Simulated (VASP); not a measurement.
Write the native input for VASP 6.6.1 that does the following.

| Item | Value |
| --- | --- |
| Task | single point |
| Functional | r2SCAN |
| Potentials or basis | VASP PAW PBE potentials, release 64 (N, Ga_d, As) |
| Cutoff | 520 eV |
| k mesh | 6 × 4 × 6 |
| Occupations | fermi-dirac, width 0.02 eV |
| Spin | no spin polarisation |
| Dipole correction | no |
| Further INCAR settings | ALGO = Normal; EDIFF = 1e-07; NBANDS = 46 |

Ga4As3N:

```xyz
8
Lattice="3.8102 0.0000 0.0000 0.0000 7.6830 0.0000 0.0000 0.0000 5.3050" Properties=species:S:1:pos:R:3 pbc="T T T"
N     0.0000    0.0000    0.0351
Ga    1.9051    0.0000    4.3306
Ga    0.0000    6.0643    1.1834
Ga    1.9051    3.8415    3.8497
Ga    0.0000    1.6187    1.1834
As    1.9051    5.9142    2.6608
As    0.0000    3.8415    0.0112
As    1.9051    1.7688    2.6608
```

One way to write it, as run:

POSCAR

```
Ga4As3N
1.0
    3.8102281596      0.0000000000      0.0000000000
    0.0000000000      7.6830020085      0.0000000000
    0.0000000000      0.0000000000      5.3050399215
N Ga As
1 4 3
Direct
    0.0000000000      0.0000000000      0.0066247972
    0.5000000000      0.0000000000      0.8163264172
    0.0000000000      0.7893174785      0.2230693236
    0.5000000000      0.5000000000      0.7256761881
    0.0000000000      0.2106825215      0.2230693236
    0.5000000000      0.7697730987      0.5015582075
    0.0000000000      0.5000000000      0.0021175354
    0.5000000000      0.2302269013      0.5015582075
```

INCAR.step1

```
SYSTEM = Ga4As3N
PREC = Accurate
ENCUT = 520
ISMEAR = -1
SIGMA = 0.02
LREAL = .FALSE.
LASPH = .TRUE.
NELM = 100
NBANDS = 46
GGA = PE
ALGO = Normal
EDIFF = 1E-4
LWAVE = .TRUE.
LCHARG = .FALSE.
```

INCAR.step2

```
SYSTEM = Ga4As3N
PREC = Accurate
ENCUT = 520
EDIFF = 1E-7
ISMEAR = -1
SIGMA = 0.02
LREAL = .FALSE.
LASPH = .TRUE.
NELM = 100
ALGO = Normal
ISIF = 2
LWAVE = .FALSE.
LCHARG = .TRUE.
METAGGA = R2SCAN
LMIXTAU = .TRUE.
LELF = .TRUE.
LVHAR = .TRUE.
NBANDS = 46
ISTART = 1
```

KPOINTS

```
regular mesh
0
G
  6 4 6
  0 0 0
```

Potentials or basis: VASP PAW PBE potentials, release 64 (N, Ga_d, As).

The run is started by

```bash
$ cat potpaw_PBE.64/N/POTCAR potpaw_PBE.64/Ga_d/POTCAR potpaw_PBE.64/As/POTCAR > POTCAR
$ cp INCAR.step1 INCAR
$ mpirun -np 1 vasp_std > vasp.out
$ cp INCAR.step2 INCAR
$ mpirun -np 1 vasp_std > vasp.out
```

It gave:

- Pressure: 0.2 GPa
- Largest force: 0.055 eV/Å
- Band gap on the k mesh: zero (bands 36 and 37 overlap by 0.10 eV)

Caveat: semilocal functionals underestimate gaps, and a narrow one can read as zero; the PAW data sets were made with another functional, which shifts forces and pressure a little.

It took 32 min on 1 thread of AMD EPYC (Zen 3), on a shared host, peak memory 0.43 GiB.
